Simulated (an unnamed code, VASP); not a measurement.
# SnSe in VASP and in the unnamed code

The input POSCAR:

```
SnSe
1.0
    0.0000000000      3.0099999632      3.0099999632
    3.0099999632      0.0000000000      3.0099999632
    3.0099999632      3.0099999632      0.0000000000
Sn Se
1 1
Direct
    0.0000000000      0.0000000000      0.0000000000
    0.5000000000      0.5000000000      0.5000000000
```

The input INCAR.step1:

```
SYSTEM = SnSe
PREC = Accurate
ENCUT = 520
EDIFF = 1E-5
ISMEAR = 0
SIGMA = 0.05
LREAL = .FALSE.
LASPH = .TRUE.
NELM = 100
ALGO = Normal
ISIF = 2
LWAVE = .TRUE.
LCHARG = .FALSE.
NBANDS = 17
GGA = PE
```

File INCAR.step2:

```
SYSTEM = SnSe
PREC = Accurate
ENCUT = 520
EDIFF = 1E-6
ISMEAR = 0
SIGMA = 0.05
LREAL = .FALSE.
LASPH = .TRUE.
NELM = 100
ALGO = Normal
ISIF = 2
LWAVE = .FALSE.
LCHARG = .FALSE.
GGA = PE
LHFCALC = .TRUE.
AEXX = 0.25
HFSCREEN = 0.15
PRECFOCK = Normal
NBANDS = 17
ISTART = 1
```

The input KPOINTS:

```
regular mesh
0
G
  4 4 4
  0 0 0
```

Input for the unnamed code:

```yaml
crystal:
  lattice:
    - [0.0, 3.0099999632, 3.0099999632]
    - [3.0099999632, 0.0, 3.0099999632]
    - [3.0099999632, 3.0099999632, 0.0]
  atoms:
    - { symbol: Sn, position: [0.0, 0.0, 0.0] }
    - { symbol: Se, position: [0.5, 0.5, 0.5] }
basis:
  ecutwfc: 420
  ecutrho_ratio: 4
kpoints:
  mp_grid: { grid: [4, 4, 4] }
hamiltonian:
  xc: { preset: hse06, exx: { coeff: 0.25, omega: 0.15 } }
scf:
  occupations: { method: gaussian, width: 0.05 }
  n_extra_bands: 9
output:
  forces: true
  stress: true
  eigenvalues: true
  populations: true
  dos: { projected: true, de: 0.02 }
```

Alike in both runs: task single point; functional PBE-based screened hybrid with a share of 0.25 of exact exchange and HFSCREEN = 0.15; k mesh 4 × 4 × 4; occupations gaussian, width 0.05 eV; no spin polarisation.

|  | VASP | unnamed code |
| --- | --- | --- |
| version | VASP 6.6.1 | unnamed code |
| potentials or method | VASP PAW PBE potentials, release 64 (Sn_d, Se) | scalar-relativistic, plane waves, PAW |
| plane-wave cutoff (eV) | 520 | 420 |
| valence electrons in the cell | 20 | 30 |

|  | VASP | unnamed code | unnamed code less VASP |
| --- | --- | --- | --- |
| gap on the k mesh at the Fermi level (eV) | 0.52 | 0.51 | -0.005 |
| least direct gap on the mesh (eV) | 0.52 | 0.51 | -0.005 |
| pressure (GPa) | -2.0 | -1.9 | +0.10 |

VASP's potentials were made for PBE, not for PBE-based screened hybrid. The functional is the same, so the differences come from potentials, cutoffs and numerics. VASP's potentials hold 20 valence electrons a cell and the unnamed code's 30, so a difference there can come from the potentials and not from the codes. The unnamed code's warnings: stress exchange threshold loose, stress scf threshold loose.

The k mesh is coarse, so the values compare programs but aren't converged.

Time and hardware:

- unnamed code: 6.8 s of wall time on 4 threads of an Arm Neoverse V1, started by `dft run input.yaml --threads 4 --pin off --max-ram 8192MiB --backend cpu --events-out ev --progress --plain --runs-dir out`.

Each run was timed once on a shared host, so it is rough. A time includes anything else that the run computed. The unnamed code was a development build.
